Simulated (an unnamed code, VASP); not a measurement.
**NaTa3O2: VASP beside the unnamed code**

The input INCAR:

```
  PREC = Accurate
  ENCUT = 600
  EDIFF = 1E-6
  ISMEAR = 0
  SIGMA = 0.1
  LREAL = False
  LASPH = True
  NELM = 120
  ALGO = Normal
  ISIF = 2
  LWAVE = False
  LCHARG = False
  GGA = PE
  NBANDS = 35
  GGA_COMPAT = False
```

KPOINTS

```
regular mesh
0
Gamma
  6 6 2
```

File POSCAR:

```
NaTa3O2
1.0
    3.0403722277      0.0000000000      0.0000000000
   -1.5201861138      2.6330395861      0.0000000000
    0.0000000000      0.0000000000     10.5079586965
Na Ta O
1 3 2
Direct
    0.0000000000      0.0000000000      0.5000000000
    0.3333333333      0.6666666667      0.2248438668
    0.6666666667      0.3333333333      0.7751561332
    0.0000000000      0.0000000000      0.0000000000
    0.6666666667      0.3333333333      0.3467712527
    0.3333333333      0.6666666667      0.6532287473
```

Input for the unnamed code:

```yaml
crystal:
  lattice:
    - [3.0403722277, 0.0, 0.0]
    - [-1.5201861138, 2.6330395861, 0.0]
    - [0.0, 0.0, 10.5079586965]
  atoms:
    - { symbol: Na, position: [0.0, 0.0, 0.5] }
    - { symbol: Ta, position: [0.3333333333, 0.6666666667, 0.2248438668] }
    - { symbol: Ta, position: [0.6666666667, 0.3333333333, 0.7751561332] }
    - { symbol: Ta, position: [0.0, 0.0, 0.0] }
    - { symbol: O, position: [0.6666666667, 0.3333333333, 0.3467712527] }
    - { symbol: O, position: [0.3333333333, 0.6666666667, 0.6532287473] }
basis:
  ecutwfc: 420
kpoints:
  mp_grid: { grid: [6, 6, 2] }
hamiltonian:
  xc: pbe
scf:
  occupations: { method: gaussian, width: 0.1 }
  lower_state_search: "off"
output:
  forces: true
  stress: true
  eigenvalues: true
```

Alike in both runs: task single point; functional PBE; k mesh 6 × 6 × 2; occupations gaussian, width 0.1 eV; no spin polarisation.

```csv
,VASP,unnamed code
version,VASP 6.6.1,unnamed code
potentials or method,"VASP PAW PBE potentials, release 64 (Na_pv, Ta_pv, O)","scalar-relativistic, plane waves, PAW"
plane-wave cutoff (eV),600,420
valence electrons in the cell,52,60
```

|  | VASP | unnamed code | unnamed code less VASP |
| --- | --- | --- | --- |
| gap on the k mesh at the Fermi level (eV) | none | none | - |
| pressure (GPa) | -0.2 | -0.3 | -0.15 |
| traceless stress, the component that is largest in VASP (GPa) | -0.34 | -0.30 | +0.041 |
| rms of the force components (eV/Å) | 0.055 | 0.035 | -0.0202 |

Atom by atom the forces differ by 0.020 eV/Å (rms over components). A gap of «none» marks a metal or a gap that the smearing closes. VASP's potentials hold 52 valence electrons a cell and the unnamed code's 60, so a difference there can come from the potentials and not from the codes.

The k mesh is coarse, so the values compare programs but aren't converged. Spin-orbit coupling is off throughout.

Time and hardware:

|  | VASP | unnamed code |
| --- | --- | --- |
| wall time | not given | 5.9 s |
| run on | 1 core | 1 thread |
| processor | Intel Xeon 8259CL | Intel Xeon at 2.5 GHz (Skylake/Cascade Lake) |
| launch command | `mpirun -np 1 vasp_std > vasp.out` | `dft run input.yaml --threads 1 --pin off --max-ram 2560MiB --backend cpu --events-out ev --progress --plain --runs-dir out` |

Each time is that of a single run on a shared host, so it is rough. A time includes anything else that the run computed. The unnamed code was a development build.
